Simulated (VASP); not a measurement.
LaCuTe2, 4 atoms in the cell. The typed cell holds 4 atoms: a = 7.047 Å, b = 7.047 Å, c = 7.047 Å, α = 36.08°, β = 36.08°, γ = 36.08°. 

| Item | Value |
| --- | --- |
| Program | VASP 6.6.1 |
| Task | single point |
| Functional | PBEsol |
| Potentials or basis | VASP PAW PBE potentials, release 64 (Cu, La, Te) |
| Cutoff | 520 eV |
| k mesh | 4 × 4 × 4 |
| Occupations | fermi-dirac, width 0.02 eV |
| Spin | no spin polarisation |
| Dipole correction | no |
| Further INCAR settings | ALGO = Normal; EDIFF = 1e-07; NBANDS = 25 |

Potentials or basis: VASP PAW PBE potentials, release 64 (Cu, La, Te).

Launch:

```console
$ cat potpaw_PBE.64/Cu/POTCAR potpaw_PBE.64/La/POTCAR potpaw_PBE.64/Te/POTCAR > POTCAR
$ mpirun -np 1 vasp_std > vasp.out
```

Hardware: 1 thread of Intel(R) Xeon(R) Platinum 8259CL CPU @ 2.50GHz (Skylake/Cascade Lake) (shared host).

Question: How long does it take, and how much memory?

Answer: Run time: 16 min on 1 thread of Intel(R) Xeon(R) Platinum 8259CL CPU @ 2.50GHz (Skylake/Cascade Lake), on a shared host, peak memory 0.47 GiB. Counts: scf iterations 34, k points 36.
